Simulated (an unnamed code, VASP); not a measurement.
**Ir in VASP and in the unnamed code**

The input INCAR:

```
SYSTEM = Ir
ALGO     = Normal         ! electronic algorithm
EDIFF    = 1E-6           ! SCF threshold, eV
ENCUT    = 520            ! plane-wave cutoff, eV
GGA      = PS             ! functional
ISIF     = 2              ! what is computed and relaxed
ISMEAR   = 0              ! smearing method
LASPH    = .True.         ! aspherical terms in the spheres
LCHARG   = .False.        ! write CHGCAR
LREAL    = .False.        ! projectors in reciprocal space
LWAVE    = .False.        ! write WAVECAR
NBANDS   = 16             ! bands
NELM     = 100            ! most SCF steps
PREC     = Accurate       ! precision mode
SIGMA    = 0.15           ! smearing width, eV
```

Contents of KPOINTS:

```
k-points
0
Gamma
  18 18 12
  0 0 0
```

Contents of POSCAR:

```
Ir
1.0
    2.5312676630      0.0000000000      0.0000000000
   -1.2656338315      2.1921420999      0.0000000000
    0.0000000000      0.0000000000      4.6407816000
Ir
2
Direct
    0.6666666667      0.3333333333      0.7500000000
    0.3333333333      0.6666666667      0.2500000000
```

Input for the unnamed code:

```yaml
crystal:
  lattice:
    - [2.531267663, 0.0, 0.0]
    - [-1.2656338315, 2.1921420999, 0.0]
    - [0.0, 0.0, 4.6407816]
  atoms:
    - { symbol: Ir, position: [0.6666666667, 0.3333333333, 0.75] }
    - { symbol: Ir, position: [0.3333333333, 0.6666666667, 0.25] }
basis:
  ecutwfc: 420
kpoints:
  mp_grid: { grid: [18, 18, 12] }
hamiltonian:
  xc: pbesol
scf:
  occupations: { method: gaussian, width: 0.15 }
output:
  forces: true
  stress: true
  eigenvalues: true
```

Change from the starting cell: strain -0.080 along x and y, +0.040 along z, atoms carried along.

Alike in both runs: task single point; functional PBEsol; k mesh 18 × 18 × 12; occupations gaussian, width 0.15 eV; no spin polarisation.

```csv
,VASP,unnamed code
version,VASP 6.6.1,unnamed code
potentials or method,"VASP PAW PBE potentials, release 64 (Ir)","scalar-relativistic, plane waves, PAW"
plane-wave cutoff (eV),520,420
valence electrons in the cell,18,34
```

The unnamed code gave:

| Quantity | Value |
| --- | --- |
| gap on the k mesh at the Fermi level (eV) | none |
| pressure (GPa) | 52.7 |
| traceless stress, the component that is largest in VASP (GPa) | -50.21 |

Estimate VASP's values.

gap on the k mesh at the Fermi level (eV): none; pressure (GPa): 54.8; traceless stress, the component that is largest in VASP (GPa): -50.64.

VASP's potentials were made for PBE, not for PBEsol. A gap of «none» marks a metal or a gap that the smearing closes. Both programs put the cell under a high pressure, so it lies far from rest at this level. VASP's potentials hold 18 valence electrons a cell and the unnamed code's 34, so a difference there can come from the potentials and not from the codes.

Spin-orbit coupling is off throughout.

Cost of the runs:

- unnamed code: 6.3 s of wall time on 1 thread of an Arm Neoverse V1, started by `dft run input.yaml --threads 1 --pin off --max-ram 2560MiB --backend cpu --events-out ev --progress --plain --runs-dir out`.

Each run was timed once on a host shared with other jobs, which can slow it. A run may also have computed things that aren't shown. The unnamed code was a development build.
